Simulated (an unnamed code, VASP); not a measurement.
# One calculation of TiAl, two programs

INCAR

```
SYSTEM = TiAl
PREC = Accurate ; ENCUT = 600
EDIFF = 1E-6 ; ISMEAR = -1
SIGMA = 0.15 ; LREAL = .False.
LASPH = .True. ; NELM = 100
ALGO = Normal ; ISIF = 3
LWAVE = .False. ; LCHARG = .False.
IBRION = 2 ; NSW = 80
EDIFFG = -0.001
```

The input KPOINTS:

```
Automatic mesh
0
Gamma
  10 10 10
  0 0 0
```

POSCAR

```
TiAl
1.0
    3.1241258748      0.0000000000      0.0000000000
    0.0000000000      3.1241258748      0.0000000000
    0.0000000000      0.0000000000      3.1241258748
Ti Al
1 1
Direct
    0.0000000000      0.0000000000      0.0000000000
    0.5000000000      0.5000000000      0.5000000000
```

Input for the unnamed code:

```yaml
crystal:
  lattice:
    - [3.1241258748, 0.0, 0.0]
    - [0.0, 3.1241258748, 0.0]
    - [0.0, 0.0, 3.1241258748]
  atoms:
    - { symbol: Ti, position: [0.0, 0.0, 0.0] }
    - { symbol: Al, position: [0.5, 0.5, 0.5] }
basis:
  ecutwfc: 420
kpoints:
  mp_grid: { grid: [10, 10, 10] }
hamiltonian:
  xc: lda
  pseudopotentials: { kind: paw, paw: { folder: soft_1 } }
scf:
  occupations: { method: fermi_dirac, width: 0.15 }
output:
  forces: true
  stress: true
  eigenvalues: true
relax:
  adjacent_minimum: "off"
  f_tol: 0.001
  max_steps: 60
  cell: { stress_tol: 0.01 }
```

Alike in both runs: task relaxation of cell and atoms; functional LDA; k mesh 10 × 10 × 10; occupations fermi-dirac, width 0.15 eV; no spin polarisation.

|  | VASP | unnamed code |
| --- | --- | --- |
| version | VASP 6.6.1 | unnamed code |
| potentials or method | VASP PAW LDA potentials, release 64 (Ti_sv, Al), cutoff 600 eV | scalar-relativistic, plane waves, PAW |
| valence electrons in the cell | 15 | 15 |

The unnamed code gave:

```
gap on the k mesh at the Fermi level, each at its own relaxed structure (eV) : none
relaxed volume (Å³/atom)                                                     : 15.31
relaxed cell length with the largest relative difference (Å)                 : 3.129
```

**Question.** Which values does VASP return?

**Answer.** gap on the k mesh at the Fermi level, each at its own relaxed structure (eV): none; relaxed volume (Å³/atom): 15.33; relaxed cell length with the largest relative difference (Å): 3.130.

LDA's correlation is that of Perdew and Zunger in VASP and of Perdew and Wang (1992) in the unnamed code. A gap of «none» marks a metal or a gap that the smearing closes.

Time and hardware:

|  | unnamed code | VASP |
| --- | --- | --- |
| wall time | 0.93 s | not given |
| run on | 4 threads | 1 core |
| processor | AMD EPYC 9R45 (Zen 5) | Intel Xeon 6975P-C (Granite Rapids) |
| launch command | `dft run input.yaml --threads 4 --pin off --max-ram 10240MiB --backend cpu --events-out ev --progress --plain --runs-dir out` | `mpirun -np 1 vasp_std > vasp.out` |

Each run was timed once on a host shared with other jobs, which can slow it. The unnamed code's time covers its whole relaxation, of 4 steps. The unnamed code was a development build. These times show the scale of the cost.
